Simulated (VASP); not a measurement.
# AlN (P6_3mc) in VASP: single point with PBEsol

Aim: the single point of AlN with PBEsol.

Everything below comes from runs of VASP 6.6.1. Logs are shortened: lines on timing, memory, paths and dates and some standing lists are left out, and cuts for length are marked.

### Step 1. The cell of the first run

The structure is hexagonal, space group P6_3mc (No. 186). The conventional cell has a = 3.114 Å, b = 3.114 Å, c = 4.984 Å, α = 90.00°, β = 90.00°, γ = 120.00°. Within 2.5 Å of Al (site symmetry 3m) lie 4 N at 1.89 to 1.90 Å. N (site symmetry 3m) has 4 Al at 1.89 to 1.90 Å within 2.5 Å.

### Step 2. Single point, PBEsol

File INCAR:

```
SYSTEM = AlN
PREC     = Accurate       ! precision mode
ENCUT    = 520            ! plane-wave cutoff, eV
EDIFF    = 1E-7           ! SCF threshold, eV
ISMEAR   = -1             ! smearing method
SIGMA    = 0.05           ! smearing width, eV
LREAL    = Auto         
LASPH    = .TRUE.         ! aspherical terms in the spheres
NELM     = 80             ! most SCF steps
ALGO     = Normal         ! electronic algorithm
ISIF     = 2              ! what is computed and relaxed
LWAVE    = .FALSE.        ! write WAVECAR
LCHARG   = .FALSE.        ! write CHGCAR
GGA      = PS             ! functional
NBANDS   = 246            ! bands
```

File KPOINTS:

```
regular mesh
0
G
  1 1 1
  0 0 0
```

File POSCAR:

```
AlN
1.0
    9.3414480000      0.0000000000      0.0000000000
    0.0000000000     10.7865750000      0.0000000000
    0.0000000000      0.0000000000      9.9670570000
Al N
48 48
Direct
    0.1666670000      0.0833330000      0.2485000000
    0.1666670000      0.0833330000      0.7485000000
    0.0000000000      0.3333330000      0.2485000000
    0.0000000000      0.3333330000      0.7485000000
    0.5000000000      0.0833330000      0.2485000000
    0.5000000000      0.0833330000      0.7485000000
    0.3333330000      0.3333330000      0.2485000000
    0.3333330000      0.3333330000      0.7485000000
    0.1666670000      0.5833330000      0.2485000000
    0.1666670000      0.5833330000      0.7485000000
    0.0000000000      0.8333330000      0.2485000000
    0.0000000000      0.8333330000      0.7485000000
    0.8333330000      0.0833330000      0.2485000000
    0.8333330000      0.0833330000      0.7485000000
    0.6666670000      0.3333330000      0.2485000000
    0.6666670000      0.3333330000      0.7485000000
    0.5000000000      0.5833330000      0.2485000000
    0.5000000000      0.5833330000      0.7485000000
    0.3333330000      0.8333330000      0.2485000000
    0.3333330000      0.8333330000      0.7485000000
    0.8333330000      0.5833330000      0.2485000000
    0.8333330000      0.5833330000      0.7485000000
    0.6666670000      0.8333330000      0.2485000000
    0.6666670000      0.8333330000      0.7485000000
    0.0000000000      0.1666670000      0.4985000000
    0.0000000000      0.1666670000      0.9985000000
    0.3333330000      0.1666670000      0.4985000000
    0.3333330000      0.1666670000      0.9985000000
    0.1666670000      0.4166670000      0.4985000000
    0.1666670000      0.4166670000      0.9985000000
    0.0000000000      0.6666670000      0.4985000000
    0.0000000000      0.6666670000      0.9985000000
    0.6666670000      0.1666670000      0.4985000000
    0.6666670000      0.1666670000      0.9985000000
    0.5000000000      0.4166670000      0.4985000000
    0.5000000000      0.4166670000      0.9985000000
    0.3333330000      0.6666670000      0.4985000000
    0.3333330000      0.6666670000      0.9985000000
    0.1666670000      0.9166670000      0.4985000000
    0.1666670000      0.9166670000      0.9985000000
    0.8333330000      0.4166670000      0.4985000000
    0.8333330000      0.4166670000      0.9985000000
    0.6666670000      0.6666670000      0.4985000000
    0.6666670000      0.6666670000      0.9985000000
    0.5000000000      0.9166670000      0.4985000000
    0.5000000000      0.9166670000      0.9985000000
    0.8333330000      0.9166670000      0.4985000000
    0.8333330000      0.9166670000      0.9985000000
    0.0000000000      0.1666670000      0.1895000000
    0.0000000000      0.1666670000      0.6895000000
    0.3333330000      0.1666670000      0.1895000000
    0.3333330000      0.1666670000      0.6895000000
    0.1666670000      0.4166670000      0.1895000000
    0.1666670000      0.4166670000      0.6895000000
    0.0000000000      0.6666670000      0.1895000000
    0.0000000000      0.6666670000      0.6895000000
    0.6666670000      0.1666670000      0.1895000000
    0.6666670000      0.1666670000      0.6895000000
    0.5000000000      0.4166670000      0.1895000000
    0.5000000000      0.4166670000      0.6895000000
    0.3333330000      0.6666670000      0.1895000000
    0.3333330000      0.6666670000      0.6895000000
    0.1666670000      0.9166670000      0.1895000000
    0.1666670000      0.9166670000      0.6895000000
    0.8333330000      0.4166670000      0.1895000000
    0.8333330000      0.4166670000      0.6895000000
    0.6666670000      0.6666670000      0.1895000000
    0.6666670000      0.6666670000      0.6895000000
    0.5000000000      0.9166670000      0.1895000000
    0.5000000000      0.9166670000      0.6895000000
    0.8333330000      0.9166670000      0.1895000000
    0.8333330000      0.9166670000      0.6895000000
    0.1666670000      0.0833330000      0.4395000000
    0.1666670000      0.0833330000      0.9395000000
    0.0000000000      0.3333330000      0.4395000000
    0.0000000000      0.3333330000      0.9395000000
    0.5000000000      0.0833330000      0.4395000000
    0.5000000000      0.0833330000      0.9395000000
    0.3333330000      0.3333330000      0.4395000000
    0.3333330000      0.3333330000      0.9395000000
    0.1666670000      0.5833330000      0.4395000000
    0.1666670000      0.5833330000      0.9395000000
    0.0000000000      0.8333330000      0.4395000000
    0.0000000000      0.8333330000      0.9395000000
    0.8333330000      0.0833330000      0.4395000000
    0.8333330000      0.0833330000      0.9395000000
    0.6666670000      0.3333330000      0.4395000000
    0.6666670000      0.3333330000      0.9395000000
    0.5000000000      0.5833330000      0.4395000000
    0.5000000000      0.5833330000      0.9395000000
    0.3333330000      0.8333330000      0.4395000000
    0.3333330000      0.8333330000      0.9395000000
    0.8333330000      0.5833330000      0.4395000000
    0.8333330000      0.5833330000      0.9395000000
    0.6666670000      0.8333330000      0.4395000000
    0.6666670000      0.8333330000      0.9395000000
```

Potentials or basis: VASP PAW PBE potentials, release 64 (Al, N).

On the command line:

```bash
cat potpaw_PBE.64/Al/POTCAR potpaw_PBE.64/N/POTCAR > POTCAR
mpirun -np 1 vasp_gam > vasp.out
```

OUTCAR:

```text
SYSTEM = AlN
   PREC = Accurate
   ENCUT = 520
   EDIFF = 1E-7
   ISMEAR = -1
   LREAL = Auto
   LASPH = .TRUE.
   NELM = 80
   ISIF = 2
   GGA = PS

 ion  position               nearest neighbor table
   1  0.167  0.083  0.248-  63 1.89  51 1.89  49 1.89  73 1.90  39 3.07  40 3.07  27 3.07  28 3.07
                            25 3.07  26 3.07   7 3.11  19 3.11   5 3.11  11 3.11   3 3.11  13 3.11
   2  0.167  0.083  0.748-  64 1.89  52 1.89  50 1.89  74 1.90  39 3.07  40 3.07  27 3.07  28 3.07
                            25 3.07  26 3.07   8 3.11  20 3.11   6 3.11  12 3.11   4 3.11  14 3.11
   3  0.000  0.333  0.248-  49 1.89  53 1.89  65 1.89  75 1.90  25 3.07  26 3.07  29 3.07  30 3.07
                            41 3.07  42 3.07   7 3.11  15 3.11   1 3.11  21 3.11   9 3.11  13 3.11
   4  0.000  0.333  0.748-  50 1.89  54 1.89  66 1.89  76 1.90  25 3.07  26 3.07  29 3.07  30 3.07
                            41 3.07  42 3.07   8 3.11  16 3.11   2 3.11  22 3.11  10 3.11  14 3.11
   5  0.500  0.083  0.248-  69 1.89  57 1.89  51 1.89  77 1.90  45 3.07  46 3.07  33 3.07  34 3.07
                            27 3.07  28 3.07   1 3.11  13 3.11  19 3.11  23 3.11   7 3.11  15 3.11
   6  0.500  0.083  0.748-  70 1.89  58 1.89  52 1.89  78 1.90  45 3.07  46 3.07  33 3.07  34 3.07
                            27 3.07  28 3.07   2 3.11  14 3.11  20 3.11  24 3.11   8 3.11  16 3.11
   7  0.333  0.333  0.248-  51 1.89  53 1.89  59 1.89  79 1.90  27 3.07  28 3.07  29 3.07  30 3.07
                            35 3.07  36 3.07   1 3.11   9 3.11   3 3.11   5 3.11  17 3.11  15 3.11
   8  0.333  0.333  0.748-  52 1.89  54 1.89  60 1.89  80 1.90  27 3.07  28 3.07  29 3.07  30 3.07
                            35 3.07  36 3.07   2 3.11  10 3.11   4 3.11   6 3.11  18 3.11  16 3.11
   9  0.167  0.583  0.248-  53 1.89  61 1.89  55 1.89  81 1.90  29 3.07  30 3.07  37 3.07  38 3.07
[... 125 lines left out ...]
  95  0.667  0.833  0.440-  43 1.89  47 1.89  45 1.89  23 1.90
  96  0.667  0.833  0.940-  44 1.89  48 1.89  46 1.89  24 1.90

  LATTYP: Found a simple orthorhombic cell.
 ALAT       =     9.3414480000
 B/A-ratio  =     1.0669713089
 C/A-ratio  =     1.1547005346

  Lattice vectors:

 A1 = (  -9.3414480000,   0.0000000000,   0.0000000000)
 A2 = (   0.0000000000,   0.0000000000,   9.9670570000)
 A3 = (   0.0000000000,  10.7865750000,   0.0000000000)

Analysis of symmetry for initial positions (statically):
=====================================================================
 Subroutine PRICEL returns following result:

  LATTYP: Found a hexagonal cell.
 ALAT       =     3.1138222276
 C/A-ratio  =     1.6004537625

  Lattice vectors:

 A1 = (  -3.1138222276,   0.0000000000,   0.0000000000)
 A2 = (   1.5569111138,  -2.6966437500,   0.0000000000)
 A3 = (   0.0000000000,   0.0000000000,   4.9835285000)

  24 primitive cells build up your supercell.

 Routine SETGRP: Setting up the symmetry group for a
 simple orthorhombic supercell.

 Subroutine GETGRP returns: Found  4 space group operations
 (whereof  2 operations were pure point group operations)
 out of a pool of  8 trial point group operations.

The static configuration has the point symmetry C_1h.
 The point group associated with its full space group is C_2v.

Analysis of symmetry for dynamics (positions and initial velocities):
=====================================================================
 Subroutine PRICEL returns following result:

[... 89 lines left out ...]
   NGXF,Y,Z  is equivalent  to a cutoff of  24.92, 24.66, 26.69 a.u.
 SYSTEM =  AlN
   PREC   = accura    normal or accurate (medium, high low for compatibility)
   ISTART =      0    job   : 0-new  1-cont  2-samecut
   ICHARG =      2    charge: 1-file 2-atom 10-const
   ISPIN  =      1    spin polarized calculation?
   LNONCOLLINEAR =      F non collinear calculations
   LSORBIT =      F    spin-orbit coupling
   LASPH  =      T    aspherical Exc in radial PAW
   ENCUT  =  520.0 eV  38.22 Ry    6.18 a.u.  17.37 20.06 18.53*2*pi/ulx,y,z
   NELM   =     80;   NELMIN=  2; NELMDL= -5     # of ELM steps
   EDIFF  = 0.1E-06   stopping-criterion for ELM
   LREAL  =      T    real-space projection
   EDIFFG = 0.1E-05   stopping-criterion for IOM
   NSW    =      0    number of steps for IOM
   IBRION =     -1    ionic relax: 0-MD 1-quasi-New 2-CG
   NFREE  =      0    steps in history (QN), initial steepest desc. (CG)
   ISIF   =      2    stress and relaxation
   ISYM   =      2    0-nonsym 1-usesym 2-fastsym
   POTIM  = 0.5000    time-step for ionic-motion
   TEBEG  =    0.0;   TEEND  =   0.0 temperature during run
   PSTRESS=    0.0 pullay stress
   NELECT =     384.0000    total number of electrons
   NUPDOWN=      -1.0000    fix difference up-down
   EMIN   =  10.00;   EMAX   =-10.00  energy-range for DOS
   EFERMI =   0.00;   METHOD = LEGACY
   ISMEAR =    -1;   SIGMA  =   0.05  broadening in eV -4-tet -1-fermi 0-gaus
   EFERMI_NEDOS =   21; number of points for ismear=-14 and -15
   IALGO  =     38    algorithm
   IMIX   =      4    mixing-type and parameters
     AMIX     =   0.40;   BMIX     =  1.00
     AMIX_MAG =   1.60;   BMIX_MAG =  1.00
  volume/ion in A,a.u.               =      10.46        70.60
  Fermi-wavevector in a.u.,A,eV,Ry     =   1.188220  2.245411 19.209626  1.411868
  Thomas-Fermi vector in A             =   2.324355
   LORBIT       =      0    0 simple, 1 ext, 2 COOP (PROOUT), +10 PAW based schemes
   GGA     = PS    functional components
   LHFCALC =     F    Hartree Fock is set to
   AEXX    =    0.0000 exact exchange contribution
   IVDW    =     0    specifies the selected vdW correction
   LEPSILON=     F    determine dielectric tensor
   LRPA    =     F    only Hartree local field effects (RPA)
 non-spin polarized calculation
  energy-cutoff  :      520.00
  volume of cell :     1004.30
 maximum number of plane-waves:     13542
 NGX is ok and might be reduce to    70

 number of electron     383.9999991 magnetization

 Free energy of the ion-electron system (eV)
  ---------------------------------------------------
  ext. energy  EPLUGINS =         0.00000000
  ---------------------------------------------------
  free energy    TOTEN  =      -749.85026545 eV

  energy without entropy =     -749.85026545  energy(sigma->0) =     -749.85026545

 E-fermi :   7.3183     XC(G=0): -11.0950

 val. band max:        6.0696977474   @ k =   0.0000   0.0000   0.0000
 cond. band min:      10.1735038074   @ k =   0.0000   0.0000   0.0000
 fundamental gap:      4.1038060600
 Fermi energy:         7.3183213531

 k-point     1 :       0.0000    0.0000    0.0000
  band No.  band energies     occupation
      1      -9.0959      2.00000
      2      -8.3387      2.00000
      3      -8.3387      2.00000
      4      -8.1971      2.00000
      5      -8.1971      2.00000
      6      -8.1104      2.00000
[... 196 lines left out ...]
    203      11.8037      0.00000
    204      11.8037      0.00000
 [bands above 204 left out]

------------------------ aborting loop because EDIFF is reached ----------------------------------------

  FORCE on cell =-STRESS in cart. coord.  units (eV):
  Direction    XX          YY          ZZ          XY          YZ          ZX
  --------------------------------------------------------------------------------------
  -------------------------------------------------------------------------------------
  Total        5.4705184     -3.5611606     -3.2777714      0.0000000      0.0000000      0.0000000
  in kB        8.7271885     -5.6811654     -5.2290710      0.0000000      0.0000000      0.0000000
  external PRESSURE =      -0.7276826 kB  Pullay stress =       0.0000000 kB

 VOLUME and BASIS-vectors are now :
 -----------------------------------------------------------------------------
  energy-cutoff  :      520.00
  volume of cell :     1004.30
      direct lattice vectors                 reciprocal lattice vectors
     9.341448000  0.000000000  0.000000000     0.107049785  0.000000000  0.000000000
     0.000000000 10.786575000  0.000000000     0.000000000  0.092707834  0.000000000
     0.000000000  0.000000000  9.967057000     0.000000000  0.000000000  0.100330519

 POSITION                                       TOTAL-FORCE (eV/Angst)
 -----------------------------------------------------------------------------------
      1.55691      0.89888      2.47681        -0.000000      0.034387     -0.027631
      1.55691      0.89888      7.46034        -0.000000      0.034387     -0.027631
      0.00000      3.59552      2.47681        -0.000000      0.034387     -0.027631
      0.00000      3.59552      7.46034        -0.000000      0.034387     -0.027631
      4.67072      0.89888      2.47681        -0.000000      0.034387     -0.027631
      4.67072      0.89888      7.46034        -0.000000      0.034387     -0.027631
[... 88 lines left out ...]
      6.22764      8.98881      4.38052        -0.000000      0.050670      0.027631
      6.22764      8.98881      9.36405        -0.000000      0.050670      0.027631
 -----------------------------------------------------------------------------------
    total drift:                                0.000000      0.000000     -0.039174

  FREE ENERGIE OF THE ION-ELECTRON SYSTEM (eV)
  ---------------------------------------------------
  free  energy   TOTEN  =      -749.8502654455 eV

  energy  without entropy=     -749.8502654454  energy(sigma->0) =     -749.85026545
```

It took 4.7 min on 1 thread of Intel Xeon Platinum 8488C (Sapphire Rapids), shared host; peak memory 0.83 GiB.

Results:

```
Free energy            : -749.8503 eV
Pressure               : -0.1 GPa
Largest force          : 0.058 eV/Å
Band gap on the k mesh : 4.10 eV
```

Forces in eV/Å, atoms in the order of the input:
```
Al   0.000  0.034 -0.028
Al   0.000  0.034 -0.028
Al   0.000  0.034 -0.028
Al   0.000  0.034 -0.028
Al   0.000  0.034 -0.028
Al   0.000  0.034 -0.028
Al   0.000  0.034 -0.028
Al   0.000  0.034 -0.028
Al   0.000  0.034 -0.028
Al   0.000  0.034 -0.028
Al   0.000  0.034 -0.028
Al   0.000  0.034 -0.028
Al   0.000  0.034 -0.028
Al   0.000  0.034 -0.028
Al   0.000  0.034 -0.028
Al   0.000  0.034 -0.028
Al   0.000  0.034 -0.028
Al   0.000  0.034 -0.028
Al   0.000  0.034 -0.028
Al   0.000  0.034 -0.028
Al   0.000  0.034 -0.028
Al   0.000  0.034 -0.028
Al   0.000  0.034 -0.028
Al   0.000  0.034 -0.028
Al   0.000 -0.034 -0.028
Al   0.000 -0.034 -0.028
Al   0.000 -0.034 -0.028
Al   0.000 -0.034 -0.028
Al   0.000 -0.034 -0.028
Al   0.000 -0.034 -0.028
Al   0.000 -0.034 -0.028
Al   0.000 -0.034 -0.028
Al   0.000 -0.034 -0.028
Al   0.000 -0.034 -0.028
Al   0.000 -0.034 -0.028
Al   0.000 -0.034 -0.028
Al   0.000 -0.034 -0.028
Al   0.000 -0.034 -0.028
Al   0.000 -0.034 -0.028
Al   0.000 -0.034 -0.028
Al   0.000 -0.034 -0.028
Al   0.000 -0.034 -0.028
Al   0.000 -0.034 -0.028
Al   0.000 -0.034 -0.028
Al   0.000 -0.034 -0.028
Al   0.000 -0.034 -0.028
Al   0.000 -0.034 -0.028
Al   0.000 -0.034 -0.028
N    0.000 -0.051  0.028
N    0.000 -0.051  0.028
N    0.000 -0.051  0.028
N    0.000 -0.051  0.028
N    0.000 -0.051  0.028
N    0.000 -0.051  0.028
N    0.000 -0.051  0.028
N    0.000 -0.051  0.028
N    0.000 -0.051  0.028
N    0.000 -0.051  0.028
N    0.000 -0.051  0.028
N    0.000 -0.051  0.028
N    0.000 -0.051  0.028
N    0.000 -0.051  0.028
N    0.000 -0.051  0.028
N    0.000 -0.051  0.028
N    0.000 -0.051  0.028
N    0.000 -0.051  0.028
N    0.000 -0.051  0.028
N    0.000 -0.051  0.028
N    0.000 -0.051  0.028
N    0.000 -0.051  0.028
N    0.000 -0.051  0.028
N    0.000 -0.051  0.028
N    0.000  0.051  0.028
N    0.000  0.051  0.028
N    0.000  0.051  0.028
N    0.000  0.051  0.028
N    0.000  0.051  0.028
N    0.000  0.051  0.028
N    0.000  0.051  0.028
N    0.000  0.051  0.028
N    0.000  0.051  0.028
N    0.000  0.051  0.028
N    0.000  0.051  0.028
N    0.000  0.051  0.028
N    0.000  0.051  0.028
N    0.000  0.051  0.028
N    0.000  0.051  0.028
N    0.000  0.051  0.028
N    0.000  0.051  0.028
N    0.000  0.051  0.028
N    0.000  0.051  0.028
N    0.000  0.051  0.028
N    0.000  0.051  0.028
N    0.000  0.051  0.028
N    0.000  0.051  0.028
N    0.000  0.051  0.028
```

Levels at points of the mesh, in eV from the valence-band top:
```tsv
k point	band 188	band 189	band 190	band 191	band 192	band 193	band 194	band 195	band 196	band 197
(0.00, 0.00, 0.00)	-0.42	-0.42	-0.22	-0.22	0.00	4.10	4.87	4.87	5.16	5.16
```

Caveat: the k points lie up to 0.67 Å⁻¹ apart; the PAW data sets were made with another functional, which shifts forces and pressure a little.
